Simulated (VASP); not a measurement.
Co:

```
CELL_PARAMETERS angstrom
1.31177 0.75735 6.33972
-1.31177 0.75735 6.33972
0.00000 -1.51471 6.33972
ATOMIC_POSITIONS crystal
Co 0.00000 0.00000 0.00000
Co 0.22222 0.22222 0.22222
Co 0.77778 0.77778 0.77778
```

```yaml
Program: VASP 6.6.1
Task: relaxation of cell and atoms
Functional: PBEsol
Potentials_or_basis: VASP PAW PBE potentials, release 64 (Co)
Cutoff: 600 eV
k_mesh: 9 × 9 × 9
Occupations: gaussian, width 0.1 eV
Spin: collinear spin, ferromagnetic start
Starting_moments: "[2.04, 2.05, 2.05] μB"
```

At the start: pressure -29.1 GPa; volume 12.60 Å³/atom.

Q: How do energy, volume and symmetry change on relaxing?

A: Over 9 steps the energy falls by 262.0 meV/atom and the volume is 10.31 Å³/atom (-18.1 %); space group R-3m (No. 166, to 0.1 Å) before and after; moment 4.59 μB per cell.

Step by step:
| step | energy change (eV) | largest force (eV/Å) | pressure (GPa) | volume (Å³) |
| --- | --- | --- | --- | --- |
| 1 | 0.0000 | 0.0207 | -29.10 | 37.79 |
| 2 | -0.1549 | 0.1702 | 53.33 | 26.61 |
| 3 | -0.7826 | 0.1212 | -1.07 | 31.06 |
| 4 | -0.7830 | 0.1220 | -0.06 | 30.94 |
| 5 | -0.7827 | 0.1229 | 0.98 | 30.81 |
| 6 | -0.7857 | 0.0183 | -1.04 | 31.06 |
| 7 | -0.7858 | 0.0325 | -0.74 | 31.03 |
| 8 | -0.7860 | 0.0090 | 0.50 | 30.87 |
| 9 | -0.7861 | 0.0067 | 0.02 | 30.93 |

Final structure:
```
Co
1.0
     1.22253    0.70583    5.97451
    -1.22253    0.70583    5.97451
     0.00000   -1.41166    5.97451
Co
3
Direct
  0.00000 0.00000 0.00000
  0.22185 0.22185 0.22185
  0.77815 0.77815 0.77815
```

Caveat: the volume moved by over 15 % at a fixed basis, so the end points are rough; the PAW data sets were made with another functional, which shifts forces and pressure a little.

Timing: the PBEsol cell relaxation behind this (3 atoms in its input) took 62 min of wall time on one MPI rank of AMD EPYC 9R45 (Zen 5). The command was `mpirun -np 1 vasp_std > vasp.out`. The host was shared with other jobs, which can slow a run.
